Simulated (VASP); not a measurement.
# IrO2 (P4_2/mnm) in VASP: a series of runs

Runs on IrO2. Level: PBEsol. Tasks: single point, relaxation of cell and atoms.

Program: VASP 6.6.1. These are calculated values, not measurements. Logs are shortened: lines on timing, memory, paths and dates and some standing lists are left out, and cuts for length are marked.

## Step 1: The cell of the first run

It takes space group P4_2/mnm (No. 136, tetragonal). The conventional cell has a = 4.472 Å, b = 4.472 Å, c = 3.154 Å, α = 90.00°, β = 90.00°, γ = 90.00°. Ir (site symmetry mmm) has 6 O at 1.95 to 1.99 Å within 2.6 Å. Within 2.6 Å of O (site symmetry m2m) lie 3 Ir at 1.95 to 1.99 Å and 1 O at 2.42 Å.

## Step 2: Single point, PBEsol

File INCAR:

```
  PREC = Accurate
  ENCUT = 600
  EDIFF = 1E-6
  ISMEAR = 0
  SIGMA = 0.1
  LREAL = False
  LASPH = True
  NELM = 120
  ALGO = Normal
  ISIF = 2
  LWAVE = False
  LCHARG = True
  GGA = PS
  LELF = True
  LVHAR = True
  NBANDS = 30
  GGA_COMPAT = False
```

File KPOINTS:

```
Automatic mesh
0
Gamma
  8 8 12
```

File POSCAR:

```
IrO2
1.0
    4.4715811736      0.0000000000      0.0000000000
    0.0000000000      4.4715811736      0.0000000000
    0.0000000000      0.0000000000      3.1535641301
Ir O
2 4
Direct
    0.0000000000      0.0000000000      0.0000000000
    0.5000000000      0.5000000000      0.5000000000
    0.3087824174      0.3087824174      0.0000000000
    0.1912175826      0.8087824174      0.5000000000
    0.6912175826      0.6912175826      0.0000000000
    0.8087824174      0.1912175826      0.5000000000
```

Potentials or basis: VASP PAW PBE potentials, release 64 (Ir, O).

Launch:

```
$ cat potpaw_PBE.64/Ir/POTCAR potpaw_PBE.64/O/POTCAR > POTCAR
$ mpirun -np 1 vasp_std > vasp.out
```

OUTCAR:

```text
PREC = Accurate
   ENCUT = 600
   EDIFF = 1E-6
   ISMEAR = 0
   LREAL = False
   LASPH = True
   NELM = 120
   ISIF = 2
   GGA = PS

 ion  position               nearest neighbor table
   1  0.000  0.000  0.000-   3 1.95   5 1.95   4 1.99   6 1.99   4 1.99   6 1.99
   2  0.500  0.500  0.500-   4 1.95   6 1.95   5 1.99   3 1.99   3 1.99   5 1.99
   3  0.309  0.309  0.000-   1 1.95   2 1.99   2 1.99
   4  0.191  0.809  0.500-   2 1.95   1 1.99   1 1.99
   5  0.691  0.691  0.000-   1 1.95   2 1.99   2 1.99
   6  0.809  0.191  0.500-   2 1.95   1 1.99   1 1.99

  LATTYP: Found a simple tetragonal cell.
 ALAT       =     4.4715811736
 C/A-ratio  =     0.7052458644

  Lattice vectors:

 A1 = (   4.4715811736,   0.0000000000,   0.0000000000)
 A2 = (   0.0000000000,   4.4715811736,   0.0000000000)
 A3 = (   0.0000000000,   0.0000000000,   3.1535641301)

Analysis of symmetry for initial positions (statically):
=====================================================================
 Subroutine PRICEL returns:
 Original cell was already a primitive cell.

 Routine SETGRP: Setting up the symmetry group for a
 simple tetragonal supercell.

 Subroutine GETGRP returns: Found 16 space group operations
 (whereof  8 operations were pure point group operations)
 out of a pool of 16 trial point group operations.

The static configuration has the point symmetry D_2h.
 The point group associated with its full space group is D_4h.

Analysis of symmetry for dynamics (positions and initial velocities):
=====================================================================
 Subroutine PRICEL returns:
 Original cell was already a primitive cell.

 Routine SETGRP: Setting up the symmetry group for a
 simple tetragonal supercell.

 Subroutine GETGRP returns: Found 16 space group operations
 (whereof  8 operations were pure point group operations)
 out of a pool of 16 trial point group operations.

The dynamic configuration has the point symmetry D_2h.
 The point group associated with its full space group is D_4h.

 Subroutine INISYM returns: Found 16 space group operations
 (whereof  8 operations are pure point group operations),
 and found     1 'primitive' translations

----------------------------------------------------------------------------------------

                                     Primitive cell

  volume of cell :      63.0556

  direct lattice vectors                    reciprocal lattice vectors
     4.471581174  0.000000000  0.000000000     0.223634540  0.000000000  0.000000000
     0.000000000  4.471581174  0.000000000     0.000000000  0.223634540  0.000000000
     0.000000000  0.000000000  3.153564130     0.000000000  0.000000000  0.317101527

  length of vectors
     4.471581174  4.471581174  3.153564130     0.223634540  0.223634540  0.317101527

  position of ions in fractional coordinates (direct lattice)
     0.000000000  0.000000000  0.000000000
     0.500000000  0.500000000  0.500000000
     0.308782417  0.308782417  0.000000000
     0.191217583  0.808782417  0.500000000
     0.691217583  0.691217583  0.000000000
     0.808782417  0.191217583  0.500000000

  ion indices of the primitive-cell ions
   primitive index   ion index
                 1           1
                 2           2
                 3           3
                 4           4
                 5           5
                 6           6

----------------------------------------------------------------------------------------

 KPOINTS: Automatic mesh

Automatic generation of k-mesh.
 Grid dimensions read from file:
 generate k-points for:    8    8   12

 Generating k-lattice:

  Cartesian coordinates                     Fractional coordinates (reciprocal lattice)
     0.027954318  0.000000000  0.000000000     0.125000000  0.000000000  0.000000000
     0.000000000  0.027954318  0.000000000     0.000000000  0.125000000  0.000000000
     0.000000000  0.000000000  0.026425127     0.000000000  0.000000000  0.083333333

  Length of vectors
     0.027954318  0.027954318  0.026425127

  Shift w.r.t. Gamma in fractional coordinates (k-lattice)
     0.000000000  0.000000000  0.000000000

 Subroutine IBZKPT returns following result:
 ===========================================

 Found    105 irreducible k-points:

 Following reciprocal coordinates:
            Coordinates               Weight
  0.000000  0.000000  0.000000      1.000000
  0.125000  0.000000  0.000000      4.000000
  0.250000  0.000000  0.000000      4.000000
  0.375000  0.000000  0.000000      4.000000
  0.500000  0.000000  0.000000      2.000000
  0.125000  0.125000  0.000000      4.000000
[... 16 lines left out ...]
  0.375000  0.125000  0.083333     16.000000
  0.500000  0.125000  0.083333      8.000000
 [... further k-points ...]
   k-points           NKPTS =    105   k-points in BZ     NKDIM =    105   number of bands    NBANDS=     30
   number of dos      NEDOS =    301   number of ions     NIONS =      6
   total plane-waves  NPLWV =  36288
   dimension x,y,z NGX =    36 NGY =   36 NGZ =   28
   dimension x,y,z NGXF=    72 NGYF=   72 NGZF=   56
   ions per type =               2   4
   NGX,Y,Z   is equivalent  to a cutoff of  13.38, 13.38, 14.76 a.u.
   NGXF,Y,Z  is equivalent  to a cutoff of  26.77, 26.77, 29.52 a.u.
 SYSTEM =  unknown system
   PREC   = accura    normal or accurate (medium, high low for compatibility)
   ISTART =      0    job   : 0-new  1-cont  2-samecut
   ICHARG =      2    charge: 1-file 2-atom 10-const
   ISPIN  =      1    spin polarized calculation?
   LNONCOLLINEAR =      F non collinear calculations
   LSORBIT =      F    spin-orbit coupling
   LASPH  =      T    aspherical Exc in radial PAW
   ENCUT  =  600.0 eV  44.10 Ry    6.64 a.u.   8.93  8.93  6.30*2*pi/ulx,y,z
   NELM   =    120;   NELMIN=  2; NELMDL= -5     # of ELM steps
   EDIFF  = 0.1E-05   stopping-criterion for ELM
   LREAL  =      F    real-space projection
   EDIFFG = 0.1E-04   stopping-criterion for IOM
   NSW    =      0    number of steps for IOM
   IBRION =     -1    ionic relax: 0-MD 1-quasi-New 2-CG
   NFREE  =      0    steps in history (QN), initial steepest desc. (CG)
   ISIF   =      2    stress and relaxation
   ISYM   =      2    0-nonsym 1-usesym 2-fastsym
   POTIM  = 0.5000    time-step for ionic-motion
   TEBEG  =    0.0;   TEEND  =   0.0 temperature during run
   PSTRESS=    0.0 pullay stress
   NELECT =      42.0000    total number of electrons
   NUPDOWN=      -1.0000    fix difference up-down
   EMIN   =  10.00;   EMAX   =-10.00  energy-range for DOS
   EFERMI =   0.00;   METHOD = LEGACY
   ISMEAR =     0;   SIGMA  =   0.10  broadening in eV -4-tet -1-fermi 0-gaus
   EFERMI_NEDOS =   21; number of points for ismear=-14 and -15
   IALGO  =     38    algorithm
   IMIX   =      4    mixing-type and parameters
     AMIX     =   0.40;   BMIX     =  1.00
     AMIX_MAG =   1.60;   BMIX_MAG =  1.00
  volume/ion in A,a.u.               =      10.51        70.92
  Fermi-wavevector in a.u.,A,eV,Ry     =   1.429717  2.701773 27.811527  2.044090
  Thomas-Fermi vector in A             =   2.549640
   LORBIT       =      0    0 simple, 1 ext, 2 COOP (PROOUT), +10 PAW based schemes
   GGA     = PS    functional components
   LHFCALC =     F    Hartree Fock is set to
   AEXX    =    0.0000 exact exchange contribution
   IVDW    =     0    specifies the selected vdW correction
   LEPSILON=     F    determine dielectric tensor
   LRPA    =     F    only Hartree local field effects (RPA)
 non-spin polarized calculation
 Gauss-broadening in eV      SIGMA  =   0.10
  energy-cutoff  :      600.00
  volume of cell :       63.06
 maximum number of plane-waves:      2144
 NGX is ok and might be reduce to    36

 number of electron      41.9999991 magnetization

 Free energy of the ion-electron system (eV)
  ---------------------------------------------------
  ext. energy  EPLUGINS =         0.00000000
  ---------------------------------------------------
  free energy    TOTEN  =       -45.56657356 eV

  energy without entropy =      -45.55446059  energy(sigma->0) =      -45.56051708

 E-fermi :   6.3031     XC(G=0): -12.3579

 val. band max:        6.2976429966   @ k =   0.3750   0.3750   0.1667
 cond. band min:       6.3137872901   @ k =   0.2500   0.0000   0.3333
 fundamental gap:      0.0161442935
 Fermi energy:         6.3030933160

 k-point     1 :       0.0000    0.0000    0.0000
  band No.  band energies     occupation
      1     -15.0682      2.00000
      2     -13.8116      2.00000
      3     -12.6539      2.00000
      4     -12.6539      2.00000
      5      -3.7980      2.00000
      6      -3.5591      2.00000
[... 22 lines left out ...]
     29      14.6414      0.00000
     30      18.2327      0.00000

 k-point     2 :       0.1250    0.0000    0.0000
  band No.  band energies     occupation
      1     -15.0043      2.00000
      2     -13.8027      2.00000
      3     -12.7424      2.00000
      4     -12.6947      2.00000
      5      -3.6322      2.00000
      6      -3.4336      2.00000
[... 22 lines left out ...]
     29      14.7123      0.00000
     30      18.0977      0.00000

 k-point     3 :       0.2500    0.0000    0.0000
  band No.  band energies     occupation
      1     -14.8194      2.00000
      2     -13.8036      2.00000
      3     -12.9491      2.00000
      4     -12.8041      2.00000
      5      -3.1875      2.00000
      6      -3.0834      2.00000
[... 22 lines left out ...]
     29      14.9681      0.00000
     30      17.6820      0.00000

 k-point     4 :       0.3750    0.0000    0.0000
  band No.  band energies     occupation
      1     -14.5359      2.00000
      2     -13.9169      2.00000
      3     -13.1019      2.00000
      4     -12.9481      2.00000
      5      -2.6256      2.00000
      6      -2.6068      2.00000
[... 616 lines left out ...]
     29      15.2531      0.00000
     30      17.5700      0.00000

 k-point    23 :       0.3750    0.1250    0.0833
  band No.  band energies     occupation
      1     -14.4662      2.00000
      2     -13.9004      2.00000
      3     -13.1457      2.00000
      4     -12.9227      2.00000
      5      -3.0679      2.00000
      6      -2.1983      2.00000
[... 22 lines left out ...]
     29      15.6830      0.00000
     30      17.0108      0.00000

 k-point    24 :       0.5000    0.1250    0.0833
  band No.  band energies     occupation
      1     -14.1694      2.00000
      2     -14.1694      2.00000
      3     -13.0664      2.00000
      4     -13.0664      2.00000
      5      -2.5494      2.00000
      6      -2.5494      2.00000
[... 22 lines left out ...]
     29      16.3248      0.00000
     30      16.3248      0.00000

 [... further k-points ...]

------------------------ aborting loop because EDIFF is reached ----------------------------------------

  FORCE on cell =-STRESS in cart. coord.  units (eV):
  Direction    XX          YY          ZZ          XY          YZ          ZX
  --------------------------------------------------------------------------------------
  -------------------------------------------------------------------------------------
  Total        0.9555410      0.9555410      1.3786874      0.0000000      0.0000000      0.0000000
  in kB       24.2792919     24.2792919     35.0309953      0.0000000      0.0000000      0.0000000
  external PRESSURE =      27.8631930 kB  Pullay stress =       0.0000000 kB

 VOLUME and BASIS-vectors are now :
 -----------------------------------------------------------------------------
  energy-cutoff  :      600.00
  volume of cell :       63.06
      direct lattice vectors                 reciprocal lattice vectors
     4.471581174  0.000000000  0.000000000     0.223634540  0.000000000  0.000000000
     0.000000000  4.471581174  0.000000000     0.000000000  0.223634540  0.000000000
     0.000000000  0.000000000  3.153564130     0.000000000  0.000000000  0.317101527

 POSITION                                       TOTAL-FORCE (eV/Angst)
 -----------------------------------------------------------------------------------
      0.00000      0.00000      0.00000         0.000000      0.000000      0.000000
      2.23579      2.23579      1.57678         0.000000      0.000000      0.000000
      1.38075      1.38075      0.00000        -0.003761     -0.003761      0.000000
      0.85504      3.61654      1.57678         0.003761     -0.003761      0.000000
      3.09084      3.09084      0.00000         0.003761      0.003761      0.000000
      3.61654      0.85504      1.57678        -0.003761      0.003761      0.000000
 -----------------------------------------------------------------------------------
    total drift:                                0.000000      0.000000      0.000000

  FREE ENERGIE OF THE ION-ELECTRON SYSTEM (eV)
  ---------------------------------------------------
  free  energy   TOTEN  =       -45.5665735562 eV

  energy  without entropy=      -45.5544605942  energy(sigma->0) =      -45.56051708
```

It took 6.6 min on 1 thread of Oxide Virtual Turin-like, shared host; peak memory 0.29 GiB.

Results:

```
Free energy            : -45.5666 eV
Pressure               : 2.8 GPa
Largest force          : 0.005 eV/Å
Band gap on the k mesh : zero (bands 21 and 22 overlap by 1.40 eV)
```

Forces in eV/Å, atoms in the order of the input:
```
Ir   0.000  0.000  0.000
Ir   0.000  0.000  0.000
O   -0.004 -0.004  0.000
O    0.004 -0.004  0.000
O    0.004  0.004  0.000
O   -0.004  0.004  0.000
```

Stress tensor (GPa, compression positive):
```
2.43 0.00 0.00
0.00 2.43 0.00
0.00 0.00 3.50
```

Caveat: the PAW data sets were made with another functional, which shifts forces and pressure a little; spin-orbit coupling is left out, which moves the levels of the heavy elements.

## Step 3: Relaxation of cell and atoms, PBEsol

This run uses another cell than the first one, of 10.87 Å³/atom.

File INCAR:

```
SYSTEM = IrO2
ALGO = Normal
EDIFF = 1E-7
EDIFFG = -0.005
ENCUT = 600
GGA = PS
GGA_COMPAT = .False.
IBRION = 2
ISIF = 3
ISMEAR = 0
LASPH = .True.
LCHARG = .False.
LREAL = .False.
LWAVE = .False.
NELM = 120
NELMIN = 4
NSW = 70
PREC = Accurate
SIGMA = 0.1
```

File KPOINTS:

```
k-points
0
Gamma
  8 8 12
  0 0 0
```

File POSCAR:

```
IrO2
1.0
    4.5288198217      0.0000000000      0.0000000000
    0.0000000000      4.5288198217      0.0000000000
    0.0000000000      0.0000000000      3.1798360823
Ir O
2 4
Direct
    0.0000000000      0.0000000000      0.0000000000
    0.5000000000      0.5000000000      0.5000000000
    0.3084157491      0.3084157491      0.0000000000
    0.1915842509      0.8084157491      0.5000000000
    0.6915842509      0.6915842509      0.0000000000
    0.8084157491      0.1915842509      0.5000000000
```

Potentials or basis: VASP PAW PBE potentials, release 64 (Ir, O).

Launch:

```
$ cat potpaw_PBE.64/Ir/POTCAR potpaw_PBE.64/O/POTCAR > POTCAR
$ mpirun -np 1 vasp_std > vasp.out
```

It took 23 min on 1 thread of Oxide Virtual Turin-like, shared host; peak memory 0.3 GiB.

Results (log left out):

```
Free energy                           : -45.5771 eV
Relaxed volume                        : 10.60 Å³/atom
Relaxed cell                          : a = 4.484 Å, b = 4.484 Å, c = 3.164 Å, α = 90.00°, β = 90.00°, γ = 90.00°
Space group after relaxing (to 0.1 Å) : P4_2/mnm (No. 136)
Energy gained by relaxing             : 6.0 meV/atom
Ionic steps                           : 10
Pressure after relaxing               : 0.0 GPa
Band gap on the k mesh                : zero (bands 21 and 22 overlap by 1.37 eV)
```

Step by step:
```csv
step,energy change (eV),largest force (eV/Å),pressure (GPa),volume (Å³)
1,0.0000,0.0556,-6.99,65.22
2,0.1036,0.2297,15.86,60.85
3,-0.0342,0.0264,-0.18,63.72
4,-0.0342,0.0281,-0.03,63.69
5,-0.0352,0.1051,0.12,63.57
6,-0.0354,0.0621,0.06,63.61
7,-0.0358,0.0124,-0.06,63.62
8,-0.0358,0.0022,-0.09,63.62
9,-0.0358,0.0056,0.14,63.58
10,-0.0358,0.0009,0.00,63.61
```

Final structure:
```cif
data_structure
_symmetry_space_group_name_H-M 'P 1'
_symmetry_Int_Tables_number 1
_cell_length_a 4.4837
_cell_length_b 4.4837
_cell_length_c 3.1639
_cell_angle_alpha 90.000
_cell_angle_beta 90.000
_cell_angle_gamma 90.000
_cell_volume 63.61
loop_
_atom_site_label
_atom_site_type_symbol
_atom_site_fract_x
_atom_site_fract_y
_atom_site_fract_z
_atom_site_occupancy
Ir1 Ir 0.00000 0.00000 0.00000 1
Ir2 Ir 0.50000 0.50000 0.50000 1
O1 O 0.30887 0.30887 0.00000 1
O2 O 0.19113 0.80887 0.50000 1
O3 O 0.69113 0.69113 0.00000 1
O4 O 0.80887 0.19113 0.50000 1
```

Levels at points of the mesh, in eV from the Fermi level:
```
           k point  band 19  band 20  band 21  band 22  band 23  band 24
(0.00, 0.00, 0.00)    -2.39    -2.33    -2.23     0.74     1.26     4.13
(0.50, 0.00, 0.00)    -1.33    -1.33    -0.31    -0.31     3.57     3.57
(0.50, 0.50, 0.00)    -2.45    -2.45     0.20     0.20     2.50     2.50
(0.00, 0.00, 0.50)    -0.69    -0.69     0.27     0.27     2.24     2.24
(0.50, 0.00, 0.50)    -1.83    -1.83     0.55     0.55     1.11     1.11
(0.50, 0.50, 0.50)    -1.25    -1.25    -0.50    -0.50     2.19     2.19
```

Caveat: the PAW data sets were made with another functional, which shifts forces and pressure a little; spin-orbit coupling is left out, which moves the levels of the heavy elements.
